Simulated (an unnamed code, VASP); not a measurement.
Two plane-wave programs on MoSe

```xyz
4
Lattice="3.3905 0.0000 0.0000 -1.6952 2.9363 0.0000 0.0000 0.0000 6.5745" Properties=species:S:1:pos:R:3 pbc="T T T"
Mo    0.0000    0.0000    0.0000
Mo    0.0000    0.0000    3.2873
Se    0.0000    1.9575    1.6436
Se    1.6952    0.9788    4.9309
```

Alike in both runs: task relaxation of cell and atoms; functional PBEsol; k mesh 12 × 12 × 6; occupations gaussian, width 0.1 eV; no spin polarisation.

```csv
,VASP,unnamed code
version,VASP 6.6.1,unnamed code
potentials or method,"VASP PAW PBE potentials, release 64 (Mo_sv, Se)","scalar-relativistic, plane waves, PAW"
plane-wave cutoff (eV),600,420
valence electrons in the cell,40,60
```

```tsv
	VASP	unnamed code	unnamed code less VASP
gap on the k mesh at the Fermi level, each at its own relaxed structure (eV)	none	none	-
relaxed volume (Å³/atom)	16.08	16.05	-0.031
relaxed length of the cell vector where the two differ most in proportion (Å)	7.126	7.114	-0.0121
```

VASP's potentials were made for PBE, not for PBEsol. A gap of «none» marks a metal or a gap that the smearing closes. VASP's potentials hold 40 valence electrons a cell and the unnamed code's 60, so a difference there can come from the potentials and not from the codes.

Noted on VASP's run: too few bands were computed for a metal, which touches its energy and stress.

How long it took:

- unnamed code: 143 s of wall time on 1 thread of an AMD EPYC (Zen 3), started by `dft run input.yaml --threads 1 --pin off --max-ram 2560MiB --backend cpu --events-out ev --progress --plain --runs-dir out`.

Each run was timed once on a host shared with other jobs, which can slow it. The unnamed code's time covers its whole relaxation, of 8 steps. The unnamed code was a development build. These times show the scale of the cost.
